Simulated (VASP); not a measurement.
# MnF2 (P4_2/mnm) in VASP: notebook

The runs below take MnF2 through electric field gradients, with PBE.

Program: VASP 6.6.1. These are calculated values, not measurements. Logs are shortened: lines on timing, memory, paths and dates and some standing lists are left out, and cuts for length are marked.

## 1. The cell of the first run

It takes space group P4_2/mnm (No. 136, tetragonal). Conventional cell: a = 4.874 Å, b = 4.874 Å, c = 3.311 Å, α = 90.00°, β = 90.00°, γ = 90.00°. Mn (site symmetry mmm) has 6 F at 2.10 to 2.13 Å within 2.8 Å. Within 2.8 Å of F (site symmetry m2m) lie 3 Mn at 2.10 to 2.13 Å and 1 F at 2.68 Å.

## 2. Electric field gradients, PBE, collinear spin, ferromagnetic start

File INCAR:

```
SYSTEM = MnF2
ALGO = Normal ; EDIFF = 1E-8
ENCUT = 520 ; GGA = PE
GGA_COMPAT = .FALSE. ; ISIF = 2
ISMEAR = -1 ; ISPIN = 2
LASPH = .TRUE. ; LCHARG = .FALSE.
LEFG = .TRUE. ; LMAXMIX = 4
LORBIT = 11 ; LREAL = .FALSE.
LWAVE = .FALSE. ; MAGMOM = 5 5 0 0 0 0
NBANDS = 40 ; NELM = 200
PREC = Accurate ; SIGMA = 0.02
```

File KPOINTS:

```
k-points
0
G
  5 5 7
  0 0 0
```

File POSCAR:

```
MnF2
1.0
    4.8738000000      0.0000000000      0.0000000000
    0.0000000000      4.8738000000      0.0000000000
    0.0000000000      0.0000000000      3.3107000000
Mn F
2 4
Direct
    0.0000000000      0.0000000000      0.0000000000
    0.5000000000      0.5000000000      0.5000000000
    0.3053000000      0.3053000000      0.0000000000
    0.1947000000      0.8053000000      0.5000000000
    0.6947000000      0.6947000000      0.0000000000
    0.8053000000      0.1947000000      0.5000000000
```

Potentials or basis: VASP PAW PBE potentials, release 64 (Mn_pv, F).

On the command line:

```bash
$ cat potpaw_PBE.64/Mn_pv/POTCAR potpaw_PBE.64/F/POTCAR > POTCAR
$ mpirun -np 1 vasp_std > vasp.out
```

OUTCAR:

```text
SYSTEM = MnF2
   EDIFF = 1E-8
   ENCUT = 520
   GGA = PE
   ISIF = 2
   ISMEAR = -1
   ISPIN = 2
   LASPH = .TRUE.
   LORBIT = 11
   LREAL = .FALSE.
   NELM = 200
   PREC = Accurate

 ion  position               nearest neighbor table
   1  0.000  0.000  0.000-   3 2.10   5 2.10   4 2.13   6 2.13   4 2.13   6 2.13
   2  0.500  0.500  0.500-   4 2.10   6 2.10   5 2.13   3 2.13   3 2.13   5 2.13
   3  0.305  0.305  0.000-   1 2.10   2 2.13   2 2.13
   4  0.195  0.805  0.500-   2 2.10   1 2.13   1 2.13
   5  0.695  0.695  0.000-   1 2.10   2 2.13   2 2.13
   6  0.805  0.195  0.500-   2 2.10   1 2.13   1 2.13

  LATTYP: Found a simple tetragonal cell.
 ALAT       =     4.8738000000
 C/A-ratio  =     0.6792851574

  Lattice vectors:

 A1 = (   4.8738000000,   0.0000000000,   0.0000000000)
 A2 = (   0.0000000000,   4.8738000000,   0.0000000000)
 A3 = (   0.0000000000,   0.0000000000,   3.3107000000)

Analysis of symmetry for initial positions (statically):
=====================================================================
 Subroutine PRICEL returns:
 Original cell was already a primitive cell.

 Routine SETGRP: Setting up the symmetry group for a
 simple tetragonal supercell.

 Subroutine GETGRP returns: Found 16 space group operations
 (whereof  8 operations were pure point group operations)
 out of a pool of 16 trial point group operations.

The static configuration has the point symmetry D_2h.
 The point group associated with its full space group is D_4h.

Analysis of symmetry for dynamics (positions and initial velocities):
=====================================================================
 Subroutine PRICEL returns:
 Original cell was already a primitive cell.

 Routine SETGRP: Setting up the symmetry group for a
 simple tetragonal supercell.

 Subroutine GETGRP returns: Found 16 space group operations
 (whereof  8 operations were pure point group operations)
 out of a pool of 16 trial point group operations.

The dynamic configuration has the point symmetry D_2h.
 The point group associated with its full space group is D_4h.

Analysis of structural, dynamic, and magnetic symmetry:
=====================================================================
 Subroutine PRICEL returns:
[... 2201 lines left out ...]
  external PRESSURE =      37.3689123 kB  Pullay stress =       0.0000000 kB

 VOLUME and BASIS-vectors are now :
 -----------------------------------------------------------------------------
  energy-cutoff  :      520.00
  volume of cell :       78.64
      direct lattice vectors                 reciprocal lattice vectors
     4.873800000  0.000000000  0.000000000     0.205178711  0.000000000  0.000000000
     0.000000000  4.873800000  0.000000000     0.000000000  0.205178711  0.000000000
     0.000000000  0.000000000  3.310700000     0.000000000  0.000000000  0.302050926

 POSITION                                       TOTAL-FORCE (eV/Angst)
 -----------------------------------------------------------------------------------
      0.00000      0.00000      0.00000         0.000000      0.000000      0.000000
      2.43690      2.43690      1.65535         0.000000      0.000000      0.000000
      1.48797      1.48797      0.00000        -0.031073     -0.031073      0.000000
      0.94893      3.92487      1.65535         0.031073     -0.031073      0.000000
      3.38583      3.38583      0.00000         0.031073      0.031073     -0.000000
      3.92487      0.94893      1.65535        -0.031073      0.031073     -0.000000
 -----------------------------------------------------------------------------------
    total drift:                                0.000000      0.000000      0.000000

  FREE ENERGIE OF THE ION-ELECTRON SYSTEM (eV)
  ---------------------------------------------------
  free  energy   TOTEN  =       -39.2992171897 eV

  energy  without entropy=      -39.2992171897  energy(sigma->0) =      -39.29921719

 Electric field gradients (V/A^2)
---------------------------------------------------------------------
 ion       V_xx      V_yy      V_zz      V_xy      V_xz      V_yz
---------------------------------------------------------------------
   1       7.549     7.549   -15.098   -17.001     0.000    -0.000
   2       7.549     7.549   -15.098    17.001     0.000    -0.000
   3      -9.690    -9.690    19.381    51.770    -0.000    -0.000
   4      -9.690    -9.690    19.381   -51.770    -0.000    -0.000
   5      -9.690    -9.690    19.381    51.770     0.000     0.000
   6      -9.690    -9.690    19.381   -51.770    -0.000    -0.000
---------------------------------------------------------------------

 Electric field gradients after diagonalization (V/A^2)
 (convention: |V_zz| > |V_xx| > |V_yy|)
----------------------------------------------------------------------
 ion       V_xx      V_yy      V_zz     asymmetry (V_yy - V_xx)/ V_zz
----------------------------------------------------------------------
   1     -15.098    -9.452    24.550       0.230
   2     -15.098    -9.452    24.550       0.230
   3      42.080    19.381   -61.461       0.369
   4      42.080    19.381   -61.461       0.369
   5      42.080    19.381   -61.461       0.369
   6      42.080    19.381   -61.461       0.369
----------------------------------------------------------------------

           NMR quadrupolar parameters

 Cq : quadrupolar parameter    Cq=e*Q*V_zz/h
 eta: asymmetry parameters     (V_yy - V_xx)/ V_zz
 Q  : nuclear electric quadrupole moment in mb (millibarn)
----------------------------------------------------------------------
 ion       Cq(MHz)       eta       Q (mb)
----------------------------------------------------------------------
   1       0.059       0.230       1.000
   2       0.059       0.230       1.000
   3      -0.149       0.369       1.000
   4      -0.149       0.369       1.000
   5      -0.149       0.369       1.000
   6      -0.149       0.369       1.000
----------------------------------------------------------------------

 total charge

# of ion       s       p       d       tot
------------------------------------------
    1        0.164   6.146   4.950  11.260
    2        0.164   6.146   4.950  11.260
    3        1.735   4.368   0.000   6.103
    4        1.735   4.368   0.000   6.103
    5        1.735   4.368   0.000   6.103
    6        1.735   4.368   0.000   6.103
--------------------------------------------------
tot          7.268  29.762   9.899  46.930

 magnetization (x)

# of ion       s       p       d       tot
------------------------------------------
    1        0.024   0.021   4.544   4.590
    2        0.024   0.021   4.544   4.590
    3        0.009   0.081   0.000   0.090
    4        0.009   0.081   0.000   0.090
    5        0.009   0.081   0.000   0.090
    6        0.009   0.081   0.000   0.090
--------------------------------------------------
tot          0.083   0.369   9.088   9.540
```

Run time: 4.5 min. Hardware: 1 thread of Intel Xeon 8259CL, shared host; peak memory 0.27 GiB.

Results:

- Free energy: -39.2992 eV
- Pressure: 3.7 GPa
- Largest force: 0.044 eV/Å
- Band gap on the k mesh: 1.12 eV
- Net moment: 10.00 μB per cell
- Site moments: Mn +4.59; F +0.09 μB
- Largest electric field gradient by atom: Mn +24.6; F -61.5 V/Å²
- Valence electrons inside the program's atomic spheres: Mn 11.26; F 6.10

Forces in eV/Å, atoms in the order of the input:
```
Mn   0.000  0.000  0.000
Mn   0.000  0.000  0.000
F   -0.031 -0.031  0.000
F    0.031 -0.031  0.000
F    0.031  0.031  0.000
F   -0.031  0.031  0.000
```

Electric field gradients, principal values (V/Å²):
| atom | least | middle | greatest (by size) |
| --- | --- | --- | --- |
| 1 Mn | -9.452 | -15.098 | 24.550 |
| 2 Mn | -9.452 | -15.098 | 24.550 |
| 3 F | 19.381 | 42.080 | -61.461 |
| 4 F | 19.381 | 42.080 | -61.461 |
| 5 F | 19.381 | 42.080 | -61.461 |
| 6 F | 19.381 | 42.080 | -61.461 |

Caveat: the cell stands under pressure; without QUAD_EFG the Cq values of the log hold for a quadrupole moment of 1 mb, not for the nuclei; the run started ferromagnetic, and an antiferromagnetic order may lie lower in energy. A hybrid or GW would open this gap; PBE tends to underestimate it.

## 3. Electric field gradients, PBE, collinear spin, antiferromagnetic start

File INCAR:

```
SYSTEM = MnF2
  ALGO = Normal
  EDIFF = 1E-8
  ENCUT = 520
  GGA = PE
  ISIF = 2
  ISMEAR = -1
  ISPIN = 2
  LASPH = .TRUE.
  LCHARG = .FALSE.
  LEFG = .TRUE.
  LMAXMIX = 4
  LORBIT = 11
  LREAL = .FALSE.
  LWAVE = .FALSE.
  MAGMOM = 5 -5 0 0 0 0
  NBANDS = 40
  NELM = 150
  PREC = Accurate
  SIGMA = 0.02
```

KPOINTS is that of step 2.

File POSCAR:

```
MnF2
1.0
    4.8738000000      0.0000000000      0.0000000000
    0.0000000000      4.8738000000      0.0000000000
    0.0000000000      0.0000000000      3.3107000000
Mn F
2 4
Direct
    0.0000000000      0.0000000000      0.0000000000
    0.5000000000      0.5000000000      0.5000000000
    0.3044139736      0.3044139736      0.0000000000
    0.1955860264      0.8044139736      0.5000000000
    0.6955860264      0.6955860264      0.0000000000
    0.8044139736      0.1955860264      0.5000000000
```

Potentials or basis: VASP PAW PBE potentials, release 64 (Mn_pv, F).

On the command line:

```bash
$ cat potpaw_PBE.64/Mn_pv/POTCAR potpaw_PBE.64/F/POTCAR > POTCAR
$ mpirun -np 1 vasp_std > vasp.out
```

OUTCAR:

```text
SYSTEM = MnF2
   EDIFF = 1E-8
   ENCUT = 520
   GGA = PE
   ISIF = 2
   ISMEAR = -1
   ISPIN = 2
   LASPH = .TRUE.
   LORBIT = 11
   LREAL = .FALSE.
   NELM = 150
   PREC = Accurate

 ion  position               nearest neighbor table
   1  0.000  0.000  0.000-   3 2.10   5 2.10   4 2.13   6 2.13   4 2.13   6 2.13
   2  0.500  0.500  0.500-   4 2.10   6 2.10   5 2.13   3 2.13   3 2.13   5 2.13
   3  0.304  0.304  0.000-   1 2.10   2 2.13   2 2.13
   4  0.196  0.804  0.500-   2 2.10   1 2.13   1 2.13
   5  0.696  0.696  0.000-   1 2.10   2 2.13   2 2.13
   6  0.804  0.196  0.500-   2 2.10   1 2.13   1 2.13

  LATTYP: Found a simple tetragonal cell.
 ALAT       =     4.8738000000
 C/A-ratio  =     0.6792851574

  Lattice vectors:

 A1 = (   4.8738000000,   0.0000000000,   0.0000000000)
 A2 = (   0.0000000000,   4.8738000000,   0.0000000000)
 A3 = (   0.0000000000,   0.0000000000,   3.3107000000)

Analysis of symmetry for initial positions (statically):
=====================================================================
 Subroutine PRICEL returns:
 Original cell was already a primitive cell.

 Routine SETGRP: Setting up the symmetry group for a
 simple tetragonal supercell.

[... 2265 lines left out ...]
   6      -9.313    -9.313    18.625   -54.502     0.000    -0.000
---------------------------------------------------------------------

 Electric field gradients after diagonalization (V/A^2)
 (convention: |V_zz| > |V_xx| > |V_yy|)
----------------------------------------------------------------------
 ion       V_xx      V_yy      V_zz     asymmetry (V_yy - V_xx)/ V_zz
----------------------------------------------------------------------
   1     -13.379   -11.578    24.957       0.072
   2     -13.379   -11.578    24.957       0.072
   3      45.189    18.625   -63.814       0.416
   4      45.189    18.625   -63.814       0.416
   5      45.189    18.625   -63.814       0.416
   6      45.189    18.625   -63.814       0.416
----------------------------------------------------------------------

           NMR quadrupolar parameters

 Cq : quadrupolar parameter    Cq=e*Q*V_zz/h
 eta: asymmetry parameters     (V_yy - V_xx)/ V_zz
 Q  : nuclear electric quadrupole moment in mb (millibarn)
----------------------------------------------------------------------
 ion       Cq(MHz)       eta       Q (mb)
----------------------------------------------------------------------
   1       0.060       0.072       1.000
   2       0.060       0.072       1.000
   3      -0.154       0.416       1.000
   4      -0.154       0.416       1.000
   5      -0.154       0.416       1.000
   6      -0.154       0.416       1.000
----------------------------------------------------------------------

 total charge

# of ion       s       p       d       tot
------------------------------------------
    1        0.162   6.144   4.960  11.265
    2        0.162   6.144   4.960  11.265
    3        1.735   4.364   0.000   6.099
    4        1.735   4.364   0.000   6.099
    5        1.735   4.364   0.000   6.099
    6        1.735   4.364   0.000   6.099
--------------------------------------------------
tot          7.265  29.745   9.919  46.928

 magnetization (x)

# of ion       s       p       d       tot
------------------------------------------
    1        0.017   0.016   4.503   4.536
    2       -0.017  -0.016  -4.503  -4.536
    3       -0.002  -0.024   0.000  -0.027
    4        0.002   0.024   0.000   0.027
    5       -0.002  -0.024   0.000  -0.027
    6        0.002   0.024   0.000   0.027
--------------------------------------------------
tot          0.000   0.000   0.000   0.000
```

OSZICAR:

```text
N       E                     dE             d eps       ncg     rms          rms(c)
DAV:   1     0.676460860587E+03    0.67646E+03   -0.30146E+04  3920   0.153E+03
DAV:   2     0.167113797929E+02   -0.65975E+03   -0.61967E+03  4040   0.465E+02
DAV:   3    -0.422559887448E+02   -0.58967E+02   -0.58291E+02  4432   0.151E+02
[... 11 lines left out ...]
DAV:  15    -0.394197138035E+02   -0.20228E-06   -0.46921E-07  4416   0.508E-03    0.180E-03
DAV:  16    -0.394197140019E+02   -0.19838E-06   -0.10772E-07  4032   0.202E-03    0.385E-04
DAV:  17    -0.394197140489E+02   -0.47035E-07   -0.73682E-09  3056   0.735E-04    0.304E-04
DAV:  18    -0.394197140726E+02   -0.23706E-07   -0.24508E-09  2600   0.333E-04    0.142E-04
DAV:  19    -0.394197140794E+02   -0.68103E-08   -0.28343E-10  2264   0.119E-04
   1 F= -.39419714E+02 E0= -.39419714E+02  d E =-.355076E-14  mag=    -0.0000
```

stdout:

```text
POSCAR found type information on POSCAR MnF
 POSCAR found :  2 types and       6 ions
 scaLAPACK will be used
 LDA part: xc-table for (Slater+PW92), standard interpolation
 POSCAR, INCAR and KPOINTS ok, starting setup
 FFT: planning ... GRIDC
 FFT: planning ... GRID_SOFT
 FFT: planning ... GRID
 WAVECAR not read
 entering main loop
ion   1

ion   2

ion   3

ion   4

ion   5

ion   6
```

It took 2.2 min on 1 thread of Intel Xeon (Emerald Rapids), shared host; peak memory 0.27 GiB.

Results:

| Property | Result |
| --- | --- |
| Free energy | -39.4197 eV |
| Pressure | 2.6 GPa |
| Largest force | 0.063 eV/Å |
| Band gap on the k mesh | 2.22 eV (least direct gap 2.28 eV) |
| Net moment | 0.00 μB per cell |
| Site moments | Mn +4.54, -4.54; F -0.03, +0.03 (each value once) μB |
| Largest electric field gradient by atom | Mn +25.0; F -63.8 V/Å² |
| Valence electrons inside the program's atomic spheres | Mn 11.27; F 6.10 |

Forces on the atoms (eV/Å):
```
Mn   0.000  0.000  0.000
Mn   0.000  0.000  0.000
F   -0.044 -0.044  0.000
F    0.044 -0.044  0.000
F    0.044  0.044  0.000
F   -0.044  0.044  0.000
```

Levels at points of the mesh, in eV from the valence-band top:
Spin up:
| k point | band 24 | band 25 | band 26 | band 27 | band 28 | band 29 | band 30 | band 31 |
| --- | --- | --- | --- | --- | --- | --- | --- | --- |
| (0.00, 0.00, 0.00) | -1.43 | -1.27 | -0.37 | -0.06 | 2.22 | 2.58 | 3.06 | 3.06 |
Spin down:
```csv
k point,band 24,band 25,band 26,band 27,band 28,band 29,band 30,band 31
"(0.00, 0.00, 0.00)",-1.43,-1.27,-0.37,-0.06,2.22,2.58,3.06,3.06
```

Electric field gradients, principal values (V/Å²):
```csv
atom,least,middle,greatest (by size)
1 Mn,-11.578,-13.379,24.957
2 Mn,-11.578,-13.379,24.957
3 F,18.625,45.189,-63.814
4 F,18.625,45.189,-63.814
5 F,18.625,45.189,-63.814
6 F,18.625,45.189,-63.814
```

Caveat: without QUAD_EFG the Cq values of the log hold for a quadrupole moment of 1 mb, not for the nuclei. A k mesh can miss the band edges.
